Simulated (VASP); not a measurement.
# Hf2ZrTe6 (P-31m) in VASP: single point with PBE

Aim: the single point of Hf2ZrTe6 with PBE.

All numbers are computed with VASP 6.6.1; they aren't measurements. Logs are shortened: lines on timing, memory, paths and dates and some standing lists are left out, and cuts for length are marked.

## Step 1: The cell of the first run

Symmetry: P-31m, No. 162, trigonal system. The conventional cell has a = 6.895 Å, b = 6.895 Å, c = 7.158 Å, α = 90.00°, β = 90.00°, γ = 120.00°. Within 3.8 Å of Zr (site symmetry -3m) lie 6 Te at 2.92 Å. Hf (site symmetry 32) has 6 Te at 2.90 Å within 3.8 Å. Te (site symmetry m) has 2 Hf at 2.90 Å and 1 Zr at 2.92 Å within 3.8 Å.

## Step 2: Single point, PBE

INCAR reads:

```
PREC = Accurate ; ENCUT = 520
EDIFF = 1E-6 ; ISMEAR = 0
SIGMA = 0.1 ; LREAL = F
LASPH = T ; NELM = 60
ALGO = Normal ; ISIF = 2
LWAVE = F ; LCHARG = F
GGA = PE ; NBANDS = 44
```

KPOINTS reads:

```
Automatic mesh
0
Gamma
  3 3 4
```

POSCAR reads:

```
Hf2ZrTe6
1.0
    6.8949093000      0.0000000000      0.0000000000
   -3.4474547000      5.9711666000      0.0000000000
    0.0000000000      0.0000000000      7.1580499000
Zr Hf Te
1 2 6
Direct
    0.0000000000      0.0000000000      0.0000000000
    0.6666667000      0.3333333000      0.0000000000
    0.3333333000      0.6666667000      0.0000000000
    0.3354680000      0.3354680000      0.7516510000
    0.0000000000      0.6645320000      0.7516510000
    0.6645320000      0.0000000000      0.7516510000
    0.0000000000      0.3354680000      0.2483490000
    0.6645320000      0.6645320000      0.2483490000
    0.3354680000      0.0000000000      0.2483490000
```

Potentials or basis: VASP PAW PBE potentials, release 64 (Zr_sv, Hf_pv, Te).

The run is started by

```sh
$ cat potpaw_PBE.64/Zr_sv/POTCAR potpaw_PBE.64/Hf_pv/POTCAR potpaw_PBE.64/Te/POTCAR > POTCAR
$ mpirun -np 1 vasp_std > vasp.out
```

OUTCAR:

```text
PREC = Accurate
   ENCUT = 520
   EDIFF = 1E-6
   ISMEAR = 0
   LREAL = F
   LASPH = T
   NELM = 60
   ISIF = 2
   GGA = PE

 ion  position               nearest neighbor table
   1  0.000  0.000  0.000-   4 2.92   8 2.92   6 2.92   9 2.92   5 2.92   7 2.92
   2  0.667  0.333  0.000-   7 2.90   6 2.90   5 2.90   9 2.90   4 2.90   8 2.90
   3  0.333  0.667  0.000-   5 2.90   9 2.90   7 2.90   6 2.90   8 2.90   4 2.90
   4  0.335  0.335  0.752-   2 2.90   3 2.90   1 2.92
   5  0.000  0.665  0.752-   3 2.90   2 2.90   1 2.92
   6  0.665  0.000  0.752-   2 2.90   3 2.90   1 2.92
   7  0.000  0.335  0.248-   2 2.90   3 2.90   1 2.92
   8  0.665  0.665  0.248-   3 2.90   2 2.90   1 2.92
   9  0.335  0.000  0.248-   3 2.90   2 2.90   1 2.92

  LATTYP: Found a hexagonal cell.
 ALAT       =     6.8949093000
 C/A-ratio  =     1.0381644759

  Lattice vectors:

 A1 = (   6.8949093000,   0.0000000000,   0.0000000000)
 A2 = (  -3.4474547000,   5.9711666000,   0.0000000000)
 A3 = (   0.0000000000,   0.0000000000,   7.1580499000)

Analysis of symmetry for initial positions (statically):
=====================================================================
 Subroutine PRICEL returns:
 Original cell was already a primitive cell.

 Routine SETGRP: Setting up the symmetry group for a
 hexagonal supercell.

 Subroutine GETGRP returns: Found 12 space group operations
 (whereof 12 operations were pure point group operations)
 out of a pool of 24 trial point group operations.

The static configuration has the point symmetry D_3d.

Analysis of symmetry for dynamics (positions and initial velocities):
=====================================================================
 Subroutine PRICEL returns:
 Original cell was already a primitive cell.

 Routine SETGRP: Setting up the symmetry group for a
 hexagonal supercell.

 Subroutine GETGRP returns: Found 12 space group operations
 (whereof 12 operations were pure point group operations)
 out of a pool of 24 trial point group operations.

The dynamic configuration has the point symmetry D_3d.

 Subroutine INISYM returns: Found 12 space group operations
 (whereof 12 operations are pure point group operations),
 and found     1 'primitive' translations

----------------------------------------------------------------------------------------

[... 96 lines left out ...]
   NFREE  =      0    steps in history (QN), initial steepest desc. (CG)
   ISIF   =      2    stress and relaxation
   ISYM   =      2    0-nonsym 1-usesym 2-fastsym
   POTIM  = 0.5000    time-step for ionic-motion
   TEBEG  =    0.0;   TEEND  =   0.0 temperature during run
   PSTRESS=    0.0 pullay stress
   NELECT =      68.0000    total number of electrons
   NUPDOWN=      -1.0000    fix difference up-down
   EMIN   =  10.00;   EMAX   =-10.00  energy-range for DOS
   EFERMI =   0.00;   METHOD = LEGACY
   ISMEAR =     0;   SIGMA  =   0.10  broadening in eV -4-tet -1-fermi 0-gaus
   EFERMI_NEDOS =   21; number of points for ismear=-14 and -15
   IALGO  =     38    algorithm
   IMIX   =      4    mixing-type and parameters
     AMIX     =   0.40;   BMIX     =  1.00
     AMIX_MAG =   1.60;   BMIX_MAG =  1.00
  volume/ion in A,a.u.               =      32.74       220.97
  Fermi-wavevector in a.u.,A,eV,Ry     =   1.004115  1.897503 13.718044  1.008248
  Thomas-Fermi vector in A             =   2.136711
   LORBIT       =      0    0 simple, 1 ext, 2 COOP (PROOUT), +10 PAW based schemes
   GGA     = PE    functional components
   LHFCALC =     F    Hartree Fock is set to
   AEXX    =    0.0000 exact exchange contribution
   IVDW    =     0    specifies the selected vdW correction
   LEPSILON=     F    determine dielectric tensor
   LRPA    =     F    only Hartree local field effects (RPA)
 non-spin polarized calculation
 Gauss-broadening in eV      SIGMA  =   0.10
  energy-cutoff  :      520.00
  volume of cell :      294.70
 maximum number of plane-waves:      7992
 NGX is ok and might be reduce to    54
   NGX = 25   NGY = 25   NGZ = 27

 number of electron      68.0000001 magnetization

 Free energy of the ion-electron system (eV)
  ---------------------------------------------------
  ext. energy  EPLUGINS =         0.00000000
  ---------------------------------------------------
  free energy    TOTEN  =       -54.88732733 eV

  energy without entropy =      -54.86615420  energy(sigma->0) =      -54.87674077

 E-fermi :   5.0822     XC(G=0):  -9.1075

 val. band max:        5.0689722906   @ k =  -0.3333  -0.3333   0.2500
 cond. band min:       5.1649752483   @ k =   0.3333   0.3333   0.0000
 fundamental gap:      0.0960029577
 Fermi energy:         5.0821567862

 k-point     1 :       0.0000    0.0000    0.0000
  band No.  band energies     occupation
      1     -44.7293      2.00000
      2     -26.6210      2.00000
      3     -26.6210      2.00000
      4     -26.5917      2.00000
      5     -26.5917      2.00000
      6     -26.5553      2.00000
[... 459 lines left out ...]
     43       7.3684      0.00000
     44       8.4457      0.00000

------------------------ aborting loop because EDIFF is reached ----------------------------------------

  FORCE on cell =-STRESS in cart. coord.  units (eV):
  Direction    XX          YY          ZZ          XY          YZ          ZX
  --------------------------------------------------------------------------------------
  -------------------------------------------------------------------------------------
  Total       -1.3657648     -1.3657647      0.4422834      0.0000000      0.0000000      0.0000000
  in kB       -7.4251292     -7.4251292      2.4045217      0.0000001      0.0000000      0.0000000
  external PRESSURE =      -4.1485789 kB  Pullay stress =       0.0000000 kB

 VOLUME and BASIS-vectors are now :
 -----------------------------------------------------------------------------
  energy-cutoff  :      520.00
  volume of cell :      294.70
      direct lattice vectors                 reciprocal lattice vectors
     6.894909300  0.000000000  0.000000000     0.145034540  0.083735732  0.000000000
    -3.447454700  5.971166600  0.000000000     0.000000000  0.167471462  0.000000000
     0.000000000  0.000000000  7.158049900     0.000000000  0.000000000  0.139702854

 POSITION                                       TOTAL-FORCE (eV/Angst)
 -----------------------------------------------------------------------------------
      0.00000      0.00000      0.00000         0.000000     -0.000000     -0.000000
      3.44745      1.99039      0.00000         0.000000     -0.000000     -0.000000
     -0.00000      3.98078      0.00000         0.000000     -0.000000     -0.000000
      1.15651      2.00314      5.38036         0.019948      0.034551     -0.032162
     -2.29094      3.96803      5.38036         0.019948     -0.034551     -0.032162
      4.58189      0.00000      5.38036        -0.039896     -0.000000     -0.032162
     -1.15651      2.00314      1.77769        -0.019948      0.034551      0.032162
      2.29094      3.96803      1.77769        -0.019948     -0.034551      0.032162
      2.31302      0.00000      1.77769         0.039896      0.000000      0.032162
 -----------------------------------------------------------------------------------
    total drift:                               -0.000000      0.000000     -0.000000

  FREE ENERGIE OF THE ION-ELECTRON SYSTEM (eV)
  ---------------------------------------------------
  free  energy   TOTEN  =       -54.8873273339 eV

  energy  without entropy=      -54.8661542009  energy(sigma->0) =      -54.87674077
```

stdout:

```text
POSCAR found type information on POSCAR ZrHfTe
 POSCAR found :  3 types and       9 ions
 scaLAPACK will be used
 LDA part: xc-table for (Slater+PW92), standard interpolation
 POSCAR, INCAR and KPOINTS ok, starting setup
 FFT: planning ... GRIDC
 FFT: planning ... GRID_SOFT
 FFT: planning ... GRID
 WAVECAR not read
 entering main loop
```

Run time: 2.4 min. Hardware: 1 thread of AMD EPYC 9R14 (Zen 4), shared host; peak memory 0.42 GiB.

Results:

```
Free energy            : -54.8873 eV
Pressure               : -0.4 GPa
Largest force          : 0.051 eV/Å
Band gap on the k mesh : zero (band 34 reaches 5.33 eV, above the bottom of band 35 at 5.02 eV)
```

Forces on the atoms (eV/Å):
```
Zr   0.000  0.000  0.000
Hf   0.000  0.000  0.000
Hf   0.000  0.000  0.000
Te   0.020  0.035 -0.032
Te   0.020 -0.035 -0.032
Te  -0.040  0.000 -0.032
Te  -0.020  0.035  0.032
Te  -0.020 -0.035  0.032
Te   0.040  0.000  0.032
```

Levels at points of the mesh, in eV from the Fermi level:
| k point | band 30 | band 31 | band 32 | band 33 | band 34 | band 35 | band 36 | band 37 | band 38 | band 39 |
| --- | --- | --- | --- | --- | --- | --- | --- | --- | --- | --- |
| (0.00, 0.00, 0.00) | -2.17 | -2.17 | -0.45 | 0.25 | 0.25 | 0.61 | 0.73 | 0.73 | 1.38 | 1.41 |
| (0.00, 0.00, 0.50) | -2.13 | -2.12 | -2.12 | 0.13 | 0.13 | 0.71 | 0.71 | 1.03 | 1.49 | 1.52 |

Caveat: spin-orbit coupling is left out, which moves the levels of the heavy elements; this functional lacks dispersion, which binds the layers, so the pressure and a relaxed spacing across them are unreliable.
